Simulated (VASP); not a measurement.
Write the native input for VASP 6.6.1 that does the following.

* Task: relaxation of the atoms
* Functional: PBE
* Potentials or basis: VASP PAW PBE potentials, release 64 (S, W_sv)
* Cutoff: 520 eV
* k mesh: 9 × 9 × 1
* Occupations: gaussian, width 0.05 eV
* Spin: no spin polarisation
* Dipole correction: yes
* Further INCAR settings: ALGO = Normal; EDIFF = 1e-07; IBRION = 2; EDIFFG = -0.02; NSW = 80

The structure of WS2 lies in POSCAR:

```
WS2
1.0
    3.1885197258      0.0000000000      0.0000000000
   -1.5942598629      2.7613390830      0.0000000000
    0.0000000000      0.0000000000     35.0925211250
S W
4 2
Direct
    0.6666666667      0.3333333333      0.2137207519
    0.6666666667      0.3333333333      0.3032512860
    0.6666666667      0.3333333333      0.6967487140
    0.6666666667      0.3333333333      0.7862792481
    0.3333333333      0.6666666667      0.2584860189
    0.3333333333      0.6666666667      0.7415139811
```

One way to write it, as run:

INCAR

```
SYSTEM = WS2
ALGO = Normal
DIPOL = 0.5 0.5 0.500
EDIFF = 1E-7
EDIFFG = -0.02
ENCUT = 520
GGA = PE
IBRION = 2
IDIPOL = 3
ISIF = 2
ISMEAR = 0
LASPH = .TRUE.
LCHARG = .FALSE.
LDIPOL = .TRUE.
LREAL = .FALSE.
LWAVE = .FALSE.
NELM = 60
NSW = 80
PREC = Accurate
SIGMA = 0.05
```

KPOINTS

```
k-points
0
G
  9 9 1
  0 0 0
```

Potentials or basis: VASP PAW PBE potentials, release 64 (S, W_sv).

Launch:

```bash
$ cat potpaw_PBE.64/S/POTCAR potpaw_PBE.64/W_sv/POTCAR > POTCAR
$ mpirun -np 1 vasp_std > vasp.out
```

It gave:

```
Band gap on the k mesh : 1.81 eV, direct
```

Caveat: the relaxation stopped at its first step, so nothing moved; spin-orbit coupling is left out, which moves the levels of the heavy elements.

It took 5.1 min on 1 thread of Oxide Virtual Turin-like Processor (shared host), peak memory 0.38 GiB.
